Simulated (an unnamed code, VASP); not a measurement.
## Two plane-wave programs on BN

POSCAR

```
BN
1.0
    0.0000000000      1.8048245554      1.8048245554
    1.8048245554      0.0000000000      1.8048245554
    1.8048245554      1.8048245554      0.0000000000
B N
1 1
Direct
    0.0000000000      0.0000000000      0.0000000000
    0.2500000000      0.2500000000      0.2500000000
```

INCAR.step1

```
  ALGO = Normal
  EDIFF = 1E-5
  ENCUT = 520
  GGA = PE
  ISIF = 2
  ISMEAR = 0
  LASPH = T
  LCHARG = F
  LREAL = F
  LWAVE = T
  NBANDS = 11
  NELM = 80
  PREC = Accurate
  SIGMA = 0.01
```

Contents of INCAR.step2:

```
  AEXX = 0.25
  ALGO = Normal
  EDIFF = 1E-6
  ENCUT = 520
  GGA = PE
  ISIF = 2
  ISMEAR = 0
  ISTART = 1
  LASPH = T
  LCHARG = F
  LHFCALC = T
  LREAL = F
  LWAVE = F
  NBANDS = 11
  NELM = 80
  PREC = Accurate
  PRECFOCK = Normal
  SIGMA = 0.01
```

The input KPOINTS:

```
k-points
0
Gamma
  8 8 8
```

Input for the unnamed code:

```yaml
crystal:
  lattice:
    - [0.0, 1.8048245554, 1.8048245554]
    - [1.8048245554, 0.0, 1.8048245554]
    - [1.8048245554, 1.8048245554, 0.0]
  atoms:
    - { symbol: B, position: [0.0, 0.0, 0.0] }
    - { symbol: "N", position: [0.25, 0.25, 0.25] }
kpoints:
  mp_grid: { grid: [8, 8, 8] }
  band_path:
    path:
      - [0.0, 0.0, 0.0]
      - [-0.5, -0.5, 0.0]
      - [-0.375, -0.375, 0.25]
      - [-0.375, 0.0, 0.375]
      - [0.0, 0.0, 0.5]
      - [-0.5, -0.25, 0.25]
    npoints: 1
hamiltonian:
  xc: pbe0
scf:
  occupations: { method: fixed }
  n_extra_bands: 4
output:
  forces: true
  stress: true
  eigenvalues: true
```

Alike in both runs: task single point; functional PBE0; k mesh 8 × 8 × 8; no spin polarisation.

```csv
,VASP,unnamed code
version,VASP 6.6.1,unnamed code
potentials or method,"VASP PAW PBE potentials, release 64 (B, N)","plane waves, PAW"
plane-wave cutoff (eV),520,420
occupations,"gaussian, width 0.01 eV",fixed
valence electrons in the cell,8,8
```

|  | VASP | unnamed code | unnamed code less VASP |
| --- | --- | --- | --- |
| gap on the k mesh at the Fermi level (eV) | 6.55 | 6.56 | +0.004 |
| pressure (GPa) | -3.9 | -4.3 | -0.45 |

The unnamed code's warnings: stress exchange threshold loose, stress scf threshold loose.

Run times:

|  | unnamed code | VASP |
| --- | --- | --- |
| wall time | 28 s | not given |
| run on | 1 thread | 1 core |
| processor | Arm Neoverse V1 | Intel Xeon Platinum 8488C (Sapphire Rapids) |
| launch command | `dft run input.yaml --threads 1 --pin off --max-ram 2304MiB --backend cpu --events-out ev --progress --plain --runs-dir out` | `mpirun -np 1 vasp_std > vasp.out` |

Each time is that of a single run on a host shared with other jobs, which can slow it. A run may also have computed things that aren't shown. The unnamed code was a development build. These times show the scale of the cost.
